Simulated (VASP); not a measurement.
Nb, 1 atom in the cell. Symmetry: Im-3m, No. 229, cubic system. Conventional cell: a = 3.274 Å, b = 3.274 Å, c = 3.274 Å, α = 90.00°, β = 90.00°, γ = 90.00°. Nb (site symmetry m-3m) has 14 Nb at 2.84 to 3.27 Å within 3.7 Å. 

```yaml
Program: VASP 6.6.1
Task: single point
Functional: PBEsol
Potentials_or_basis: VASP PAW PBE potentials, release 64 (Nb_sv)
Cutoff: 500 eV
k_mesh: 10 × 10 × 10
Occupations: methfessel-paxton, width 0.05 eV
Spin: no spin polarisation
Dipole_correction: no
Further_INCAR_settings: ALGO = Normal; EDIFF = 1e-06; NBANDS = 12
```

Potentials or basis: VASP PAW PBE potentials, release 64 (Nb_sv).

The run is started by

```sh
$ cat potpaw_PBE.64/Nb_sv/POTCAR > POTCAR
$ mpirun -np 1 vasp_std > vasp.out
```

Hardware: 1 thread of Intel Xeon 8481C, with other jobs on the host.

Problem. How long does it take, and how much memory?

Solution. It took 11 s on 1 thread of Intel Xeon 8481C (shared host), peak memory 0.14 GiB. Counts: scf iterations 12, k points 47.
